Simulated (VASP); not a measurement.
# Sn3O (P6_322) in VASP: notebook, part 2 of 2

VASP 6.6.1.

### Step 3. Relaxation of cell and atoms, PBEsol

This run uses another cell than the first one, of 11.02 Å³/atom.

Contents of INCAR:

```
PREC = Accurate
ENCUT = 600
EDIFF = 1E-6
ISMEAR = 0
SIGMA = 0.1
LREAL = False
LASPH = True
NELM = 100
ALGO = Normal
ISIF = 3
LWAVE = False
LCHARG = False
GGA = PS
IBRION = 2
NSW = 100
EDIFFG = -0.05
```

Contents of KPOINTS:

```
regular mesh
0
Gamma
  6 6 4
```

Contents of POSCAR:

```
Sn3O
1.0
    4.7960060562      0.0000000000      0.0000000000
   -2.3980030281      4.1534630814      0.0000000000
    0.0000000000      0.0000000000      4.4269898477
Sn O
6 2
Direct
    0.3332999999      0.0000000000      0.0000000000
    0.3332999999      0.3332999999      0.5000000000
    0.0000000000      0.3332999999      0.0000000000
    0.6667000001      0.0000000000      0.5000000000
    0.6667000001      0.6667000001      0.0000000000
    0.0000000000      0.6667000001      0.5000000000
    0.3333333333      0.6666666667      0.2500000000
    0.6666666667      0.3333333333      0.7500000000
```

Potentials or basis: VASP PAW PBE potentials, release 64 (Sn_d, O).

The run is started by

```console
> cat potpaw_PBE.64/Sn_d/POTCAR potpaw_PBE.64/O/POTCAR > POTCAR
> mpirun -np 1 vasp_std > vasp.out
```

OUTCAR:

```text
PREC = Accurate
   ENCUT = 600
   EDIFF = 1E-6
   ISMEAR = 0
   LREAL = False
   LASPH = True
   NELM = 100
   ISIF = 3
   GGA = PS
   IBRION = 2
   NSW = 100
   EDIFFG = -0.05

 ion  position               nearest neighbor table
   1  0.333  0.000  0.000-   7 1.94   8 1.94   2 2.73   6 2.73   2 2.73   6 2.73   4 2.73   4 2.73
                             3 2.77   5 2.77   5 2.77   3 2.77   3 2.77   5 2.77
   2  0.333  0.333  0.500-   8 1.94   7 1.94   3 2.73   3 2.73   1 2.73   1 2.73   5 2.73   5 2.73
                             4 2.77   6 2.77   4 2.77   6 2.77   6 2.77   4 2.77
   3  0.000  0.333  0.000-   8 1.94   7 1.94   2 2.73   2 2.73   4 2.73   4 2.73   6 2.73   6 2.73
                             1 2.77   5 2.77   1 2.77   5 2.77   5 2.77   1 2.77
   4  0.667  0.000  0.500-   8 1.94   7 1.94   3 2.73   5 2.73   3 2.73   5 2.73   1 2.73   1 2.73
                             6 2.77   2 2.77   2 2.77   6 2.77   2 2.77   6 2.77
   5  0.667  0.667  0.000-   7 1.94   8 1.94   6 2.73   6 2.73   4 2.73   4 2.73   2 2.73   2 2.73
                             1 2.77   3 2.77   1 2.77   3 2.77   3 2.77   1 2.77
[... 2858 lines left out ...]

[... ionic steps 4 to 7 ...]

--------------------------------------- Ionic step        8  -------------------------------------------

 number of electron      96.0000019 magnetization

------------------------ aborting loop because EDIFF is reached ----------------------------------------
[... 79 lines left out ...]
--------------------------------------- Ionic step       10  -------------------------------------------

 number of electron      96.0000028 magnetization

 Free energy of the ion-electron system (eV)
  ---------------------------------------------------
  ext. energy  EPLUGINS =         0.00000000
  ---------------------------------------------------
  free energy    TOTEN  =       -37.97659155 eV

  energy without entropy =      -37.95984349  energy(sigma->0) =      -37.96821752

 E-fermi :   8.4139     XC(G=0): -10.8687

 val. band max:        8.2883846147   @ k =   0.0000   0.0000   0.0000
 cond. band min:       8.4352484009   @ k =   0.3333   0.3333   0.2500
 fundamental gap:      0.1468637862
 Fermi energy:         8.4139373006
[... 1293 lines left out ...]
  FREE ENERGIE OF THE ION-ELECTRON SYSTEM (eV)
  ---------------------------------------------------
  free  energy   TOTEN  =       -37.9765915488 eV

  energy  without entropy=      -37.9598434861  energy(sigma->0) =      -37.96821752

 reached required accuracy - stopping structural energy minimisation
```

CONTCAR:

```text
Sn3O
   1.00000000000000
     5.9627134151844592    0.0000000000000000    0.0000000000000000
    -2.9813567075922296    5.1638612930825687    0.0000000000000000
     0.0000000000000000   -0.0000000000000000    5.4751188143103455
  Sn              O
     6     2
Direct
     0.3245630463222657    0.0000000000000000    0.0000000000000000
     0.3245630463222121    0.3245630463221584    0.5000000000000000
     0.9999999999999463    0.3245630463221584    0.0000000000000000
     0.6754369536777343    0.0000000000000000    0.5000000000000000
     0.6754369536777879    0.6754369536778414    0.0000000000000000
     0.0000000000000536    0.6754369536778414    0.5000000000000000
     0.3333333332999970    0.6666666667000030    0.2500000000000000
     0.6666666667000030    0.3333333332999970    0.7500000000000000

  0.00000000E+00  0.00000000E+00  0.00000000E+00
  0.00000000E+00  0.00000000E+00  0.00000000E+00
  0.00000000E+00  0.00000000E+00  0.00000000E+00
  0.00000000E+00  0.00000000E+00  0.00000000E+00
  0.00000000E+00  0.00000000E+00  0.00000000E+00
  0.00000000E+00  0.00000000E+00  0.00000000E+00
  0.00000000E+00  0.00000000E+00  0.00000000E+00
  0.00000000E+00  0.00000000E+00  0.00000000E+00
```

Wall time 34 min (1 thread of Intel Xeon 8259CL, shared host); peak memory 0.29 GiB.

Results:

* Free energy: -37.9766 eV
* Relaxed volume: 21.07 Å³/atom
* Relaxed cell: a = 5.963 Å, b = 5.963 Å, c = 5.475 Å, α = 90.00°, β = 90.00°, γ = 120.00°
* Space group after relaxing (to 0.1 Å): P6_322 (No. 182)
* Energy gained by relaxing: 3911.7 meV/atom
* Ionic steps: 10
* Pressure after relaxing: 0.1 GPa
* Largest force after relaxing: 0.031 eV/Å
* Band gap on the k mesh: zero (bands 48 and 49 overlap by 0.43 eV)

Forces in eV/Å, atoms in the order of the input:
```
Sn   0.031  0.000  0.000
Sn   0.015  0.027  0.000
Sn  -0.015  0.027  0.000
Sn  -0.031  0.000  0.000
Sn  -0.015 -0.027  0.000
Sn   0.015 -0.027  0.000
O    0.000  0.000  0.000
O    0.000  0.000  0.000
```

The path:
```tsv
step	energy change (eV)	largest force (eV/Å)	pressure (GPa)	volume (Å³)
1	0.0000	5.1955	219.40	88.19
2	2.8237	0.1030	-27.04	455.10
3	-29.4466	0.8404	-11.50	201.15
4	-30.4229	0.8770	-7.49	185.91
5	-30.9675	0.8881	1.68	164.31
6	-30.9721	0.8915	0.49	166.52
7	-31.1348	0.5791	-0.55	168.42
8	-31.2621	0.1367	-2.00	172.58
9	-31.2697	0.0723	2.04	165.23
10	-31.2933	0.0309	0.09	168.58
```

Final structure:
```cif
data_structure
_symmetry_space_group_name_H-M 'P 1'
_symmetry_Int_Tables_number 1
_cell_length_a 5.9627
_cell_length_b 5.9627
_cell_length_c 5.4751
_cell_angle_alpha 90.000
_cell_angle_beta 90.000
_cell_angle_gamma 120.000
_cell_volume 168.58
loop_
_atom_site_label
_atom_site_type_symbol
_atom_site_fract_x
_atom_site_fract_y
_atom_site_fract_z
_atom_site_occupancy
Sn1 Sn 0.32456 0.00000 0.00000 1
Sn2 Sn 0.32456 0.32456 0.50000 1
Sn3 Sn 0.00000 0.32456 0.00000 1
Sn4 Sn 0.67544 0.00000 0.50000 1
Sn5 Sn 0.67544 0.67544 0.00000 1
Sn6 Sn 0.00000 0.67544 0.50000 1
O1 O 0.33333 0.66667 0.25000 1
O2 O 0.66667 0.33333 0.75000 1
```

Caveat: the volume moved by over 15 % at a fixed basis, so the end points are rough; semilocal functionals underestimate gaps, so a narrow gap can read as zero; the PAW data sets were made with another functional, which shifts forces and pressure a little; spin-orbit coupling is left out, which moves the levels of the heavy elements; the relaxation stopped at a loose force limit of 0.05 eV/Å, so its end isn't a converged minimum.
